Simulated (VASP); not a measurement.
# Be2ZnSe (P-6m2) in VASP: relaxation of cell and atoms with PBE

Aim: the relaxation of cell and atoms of Be2ZnSe with PBE.

Everything below comes from runs of VASP 6.6.1. Logs are shortened: lines on timing, memory, paths and dates and some standing lists are left out, and cuts for length are marked.

## 1. The cell of the first run

The structure is hexagonal, space group P-6m2 (No. 187). Conventional cell: a = 3.358 Å, b = 3.358 Å, c = 6.961 Å, α = 90.00°, β = 90.00°, γ = 120.00°. Be (site symmetry -6m2) has 8 Be at 3.36 to 3.48 Å and 6 Se at 3.98 Å and 6 Zn at 3.98 Å within 4.4 Å. Be (site symmetry -6m2) has 3 Se at 1.94 Å and 3 Zn at 1.94 Å within 2.6 Å. Zn (site symmetry -6m2) has 3 Be at 1.94 Å and 3 Se at 1.94 Å within 2.6 Å. Within 2.6 Å of Se (site symmetry -6m2) lie 3 Be at 1.94 Å and 3 Zn at 1.94 Å.

The cell was generated, and may not be a known phase.

## 2. Relaxation of cell and atoms, PBE

INCAR reads:

```
PREC     = Accurate       # precision mode
ENCUT    = 600            # plane-wave cutoff, eV
EDIFF    = 1E-7           # SCF threshold, eV
ISMEAR   = 0              # smearing method
SIGMA    = 0.2            # smearing width, eV
LREAL    = F              # projectors in reciprocal space
LASPH    = T              # aspherical terms in the spheres
NELM     = 120            # most SCF steps
ALGO     = Normal         # electronic algorithm
ISIF     = 3              # what is computed and relaxed
LWAVE    = F              # write WAVECAR
LCHARG   = F              # write CHGCAR
GGA      = PE             # functional
IBRION   = 2              # ionic algorithm
NSW      = 36             # ionic steps
EDIFFG   = -0.08          # ionic threshold
GGA_COMPAT= F            
NELMIN   = 4
```

KPOINTS reads:

```
Automatic mesh
0
Gamma
  7 7 3
```

POSCAR reads:

```
Be2ZnSe
1.0
    3.3582273900      0.0000000000      0.0000000000
   -1.6791137000      2.9083102300      0.0000000000
    0.0000000000      0.0000000000      6.9612947900
Be Zn Se
2 1 1
Direct
    0.3333333300      0.6666666700      0.5000000000
    0.3333333300      0.6666666700      0.0000000000
    0.0000000000      0.0000000000      0.0000000000
    0.6666666700      0.3333333300      0.0000000000
```

Potentials or basis: VASP PAW PBE potentials, release 64 (Be, Zn, Se).

Started as:

```console
$ cat potpaw_PBE.64/Be/POTCAR potpaw_PBE.64/Zn/POTCAR potpaw_PBE.64/Se/POTCAR > POTCAR
$ mpirun -np 1 vasp_std > vasp.out
```

OUTCAR:

```text
PREC = Accurate
   ENCUT = 600
   EDIFF = 1E-7
   ISMEAR = 0
   LREAL = F
   LASPH = T
   NELM = 120
   ISIF = 3
   GGA = PE
   IBRION = 2
   NSW = 36
   EDIFFG = -0.08
   NELMIN = 4

 ion  position               nearest neighbor table
   1  0.333  0.667  0.500-
   2  0.333  0.667  0.000-   4 1.94   4 1.94   3 1.94   3 1.94   3 1.94   4 1.94
   3  0.000  0.000  0.000-   2 1.94   4 1.94   4 1.94   2 1.94   4 1.94   2 1.94
   4  0.667  0.333  0.000-   2 1.94   2 1.94   3 1.94   3 1.94   3 1.94   2 1.94

  LATTYP: Found a hexagonal cell.
 ALAT       =     3.3582273900
 C/A-ratio  =     2.0729075139

  Lattice vectors:

 A1 = (   3.3582273900,   0.0000000000,   0.0000000000)
 A2 = (  -1.6791137000,   2.9083102300,   0.0000000000)
 A3 = (   0.0000000000,   0.0000000000,   6.9612947900)

Analysis of symmetry for initial positions (statically):
=====================================================================
 Subroutine PRICEL returns:
 Original cell was already a primitive cell.

 Routine SETGRP: Setting up the symmetry group for a
 hexagonal supercell.

 Subroutine GETGRP returns: Found 12 space group operations
 (whereof 12 operations were pure point group operations)
 out of a pool of 24 trial point group operations.

The static configuration has the point symmetry D_3h.

Analysis of symmetry for dynamics (positions and initial velocities):
=====================================================================
 Subroutine PRICEL returns:
 Original cell was already a primitive cell.

 Routine SETGRP: Setting up the symmetry group for a
 hexagonal supercell.

 Subroutine GETGRP returns: Found 12 space group operations
 (whereof 12 operations were pure point group operations)
 out of a pool of 24 trial point group operations.

The dynamic configuration has the point symmetry D_3h.

 Subroutine INISYM returns: Found 12 space group operations
 (whereof 12 operations are pure point group operations),
 and found     1 'primitive' translations

----------------------------------------------------------------------------------------

                                     Primitive cell

  volume of cell :      67.9893

  direct lattice vectors                    reciprocal lattice vectors
     3.358227390  0.000000000  0.000000000     0.297776143  0.171921137  0.000000000
    -1.679113700  2.908310230  0.000000000     0.000000000  0.343842273  0.000000000
     0.000000000  0.000000000  6.961294790     0.000000000  0.000000000  0.143651437

  length of vectors
[... 79 lines left out ...]
   EDIFFG = -.8E-01   stopping-criterion for IOM
   NSW    =     36    number of steps for IOM
   IBRION =      2    ionic relax: 0-MD 1-quasi-New 2-CG
   NFREE  =      1    steps in history (QN), initial steepest desc. (CG)
   ISIF   =      3    stress and relaxation
   ISYM   =      2    0-nonsym 1-usesym 2-fastsym
   POTIM  = 0.5000    time-step for ionic-motion
   TEBEG  =    0.0;   TEEND  =   0.0 temperature during run
   PSTRESS=    0.0 pullay stress
   NELECT =      22.0000    total number of electrons
   NUPDOWN=      -1.0000    fix difference up-down
   EMIN   =  10.00;   EMAX   =-10.00  energy-range for DOS
   EFERMI =   0.00;   METHOD = LEGACY
   ISMEAR =     0;   SIGMA  =   0.20  broadening in eV -4-tet -1-fermi 0-gaus
   EFERMI_NEDOS =   21; number of points for ismear=-14 and -15
   IALGO  =     38    algorithm
   IMIX   =      4    mixing-type and parameters
     AMIX     =   0.40;   BMIX     =  1.00
     AMIX_MAG =   1.60;   BMIX_MAG =  1.00
  volume/ion in A,a.u.               =      17.00       114.70
  Fermi-wavevector in a.u.,A,eV,Ry     =   1.123920  2.123901 17.186830  1.263196
  Thomas-Fermi vector in A             =   2.260589
   LORBIT       =      0    0 simple, 1 ext, 2 COOP (PROOUT), +10 PAW based schemes
   GGA     = PE    functional components
   LHFCALC =     F    Hartree Fock is set to
   AEXX    =    0.0000 exact exchange contribution
   IVDW    =     0    specifies the selected vdW correction
   LEPSILON=     F    determine dielectric tensor
   LRPA    =     F    only Hartree local field effects (RPA)
 conjugate gradient relaxation of ions
 non-spin polarized calculation
 Gauss-broadening in eV      SIGMA  =   0.20
  energy-cutoff  :      600.00
  volume of cell :       67.99
 maximum number of plane-waves:      2284
 NGX is ok and might be reduce to    28

--------------------------------------- Ionic step        1  -------------------------------------------

 number of electron      22.0000010 magnetization

 Free energy of the ion-electron system (eV)
  ---------------------------------------------------
  ext. energy  EPLUGINS =         0.00000000
  ---------------------------------------------------
  free energy    TOTEN  =         2.74753489 eV

  energy without entropy =        2.78020973  energy(sigma->0) =        2.76387231

------------------------ aborting loop because EDIFF is reached ----------------------------------------

  FORCE on cell =-STRESS in cart. coord.  units (eV):
  Direction    XX          YY          ZZ          XY          YZ          ZX
  --------------------------------------------------------------------------------------
  -------------------------------------------------------------------------------------
  Total       45.8134946     45.8134945     -2.3861835     -0.0000001      0.0000000     -0.0000000
  in kB     1079.6006736   1079.6006726    -56.2307089     -0.0000019      0.0000000     -0.0000000
  external PRESSURE =     700.9902124 kB  Pullay stress =       0.0000000 kB
[... 676 lines left out ...]
      2      -1.4979      2.00000
      3      -1.3601      2.00000
      4      -1.2562      2.00000
      5      -1.0816      2.00000
      6      -0.9053      2.00000
      7      -0.1287      2.00000
      8       0.2296      2.00000
      9       1.7539      2.00000
     10       5.0521      2.00000
     11       6.3147      1.98301
     12       6.9281      0.05112
     13       8.1094      0.00000
     14       9.6361      0.00000
     15      11.8185      0.00000

[... ionic steps 4 to 14 ...]

--------------------------------------- Ionic step       15  -------------------------------------------

 number of electron      21.9999971 magnetization

------------------------ aborting loop because EDIFF is reached ----------------------------------------
[... 71 lines left out ...]
--------------------------------------- Ionic step       17  -------------------------------------------

 number of electron      21.9999959 magnetization

 Free energy of the ion-electron system (eV)
  ---------------------------------------------------
  ext. energy  EPLUGINS =         0.00000000
  ---------------------------------------------------
  free energy    TOTEN  =        -9.20950941 eV

  energy without entropy =       -9.16935010  energy(sigma->0) =       -9.18942975

 E-fermi :   2.9507     XC(G=0):  -9.2406

 val. band max:        2.9117119147   @ k =   0.1429   0.1429   0.3333
 cond. band min:       2.9522332643   @ k =   0.2857  -0.0000   0.0000
 fundamental gap:      0.0405213497
 Fermi energy:         2.9507119091
[... 317 lines left out ...]
  FREE ENERGIE OF THE ION-ELECTRON SYSTEM (eV)
  ---------------------------------------------------
  free  energy   TOTEN  =        -9.2095094072 eV

  energy  without entropy=       -9.1693500968  energy(sigma->0) =       -9.18942975

 reached required accuracy - stopping structural energy minimisation
```

OSZICAR:

```text
N       E                     dE             d eps       ncg     rms          rms(c)
DAV:   1     0.139427606657E+03    0.13943E+03   -0.11478E+04   480   0.169E+03
DAV:   2     0.114347601183E+02   -0.12799E+03   -0.12589E+03   529   0.323E+02
DAV:   3     0.129118103119E+01   -0.10144E+02   -0.98654E+01   648   0.960E+01
[... 234 lines left out ...]
DAV:   5    -0.920948404867E+01    0.58913E-03   -0.18287E-03   671   0.636E-01    0.451E-02
DAV:   6    -0.920950824257E+01   -0.24194E-04   -0.52471E-04   529   0.316E-01    0.246E-02
DAV:   7    -0.920950953465E+01   -0.12921E-05   -0.32355E-05   627   0.115E-01    0.694E-03
DAV:   8    -0.920950946263E+01    0.72018E-07   -0.62954E-06   543   0.439E-02    0.306E-03
DAV:   9    -0.920950940722E+01    0.55408E-07   -0.71496E-07   543   0.898E-03
  17 F= -.92095094E+01 E0= -.91894298E+01  d E =-.700946E-02
```

It took 5.1 min on 1 thread of Intel Xeon 8481C, shared host; peak memory 0.23 GiB.

Results:

```
Free energy                           : -9.2095 eV
Relaxed volume                        : 18.10 Å³/atom
Relaxed cell                          : a = 4.481 Å, b = 4.481 Å, c = 4.163 Å, α = 90.00°, β = 90.00°, γ = 120.00°
Space group after relaxing (to 0.1 Å) : P-6m2 (No. 187)
Pressure after relaxing               : 0.1 GPa
Band gap on the k mesh                : zero (bands 11 and 12 overlap by 0.61 eV)
```

Final structure:
```xyz
4
Lattice="4.4809 0.0000 0.0000 -2.2405 3.8806 0.0000 0.0000 0.0000 4.1627" Properties=species:S:1:pos:R:3 pbc="T T T"
Be    0.0000    2.5871    2.0813
Be    0.0000    2.5871    0.0000
Zn    0.0000    0.0000    0.0000
Se    2.2405    1.2935    0.0000
```

Levels at points of the mesh, in eV from the Fermi level:
| k point | band 7 | band 8 | band 9 | band 10 | band 11 | band 12 | band 13 | band 14 | band 15 |
| --- | --- | --- | --- | --- | --- | --- | --- | --- | --- |
| (0.00, 0.00, 0.00) | -4.39 | -3.37 | -3.30 | -3.30 | -0.32 | -0.32 | 0.99 | 1.24 | 2.97 |

Caveat: semilocal functionals underestimate gaps, and a narrow one can read as zero; a cell axis changed by over 15 % at a fixed basis, so the end point is rough.

The gap in the log of VASP goes by the Fermi energy; the results here count the filled bands.